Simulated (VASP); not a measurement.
Set up this calculation in VASP 6.6.1, as the native input.

- Task: single point
- Functional: PBE
- Potentials or basis: VASP PAW PBE potentials, release 64 (Al, Pd)
- Cutoff: 500 eV
- k mesh: 6 × 6 × 6
- Occupations: gaussian, width 0.1 eV
- Spin: no spin polarisation
- Dipole correction: no
- Further INCAR settings: ALGO = Normal; EDIFF = 1e-06; NBANDS = 18

The structure of Al3Pd lies in POSCAR:

```
Al3Pd
1.0
    0.0000000000      3.1546488171      3.1546488171
    3.1546488171      0.0000000000      3.1546488171
    3.1546488171      3.1546488171      0.0000000000
Al Pd
3 1
Direct
    0.0000000000      0.0000000000      0.0000000000
    0.7500000000      0.7500000000      0.7500000000
    0.2500000000      0.2500000000      0.2500000000
    0.5000000000      0.5000000000      0.5000000000
```

The cell was generated, and may not be a known phase.

These files were run (other wordings do the same):

INCAR

```
ALGO = Normal
EDIFF = 1E-6
ENCUT = 500
GGA = PE
GGA_COMPAT = F
ISIF = 2
ISMEAR = 0
LASPH = T
LCHARG = F
LREAL = F
LWAVE = F
NBANDS = 18
NELM = 120
PREC = Accurate
SIGMA = 0.1
```

KPOINTS

```
k-points
0
Gamma
  6 6 6
```

Potentials or basis: VASP PAW PBE potentials, release 64 (Al, Pd).

Run with:

```bash
$ cat potpaw_PBE.64/Al/POTCAR potpaw_PBE.64/Pd/POTCAR > POTCAR
$ mpirun -np 1 vasp_std > vasp.out
```

Results of the run:

```yaml
Pressure: 0.2 GPa
Band_gap_on_the_k_mesh: zero (an odd number of electrons rules out a gap without spin polarisation)
```

Wall time 21 s on 1 thread of Intel Xeon 8481C (shared host), peak memory 0.2 GiB.
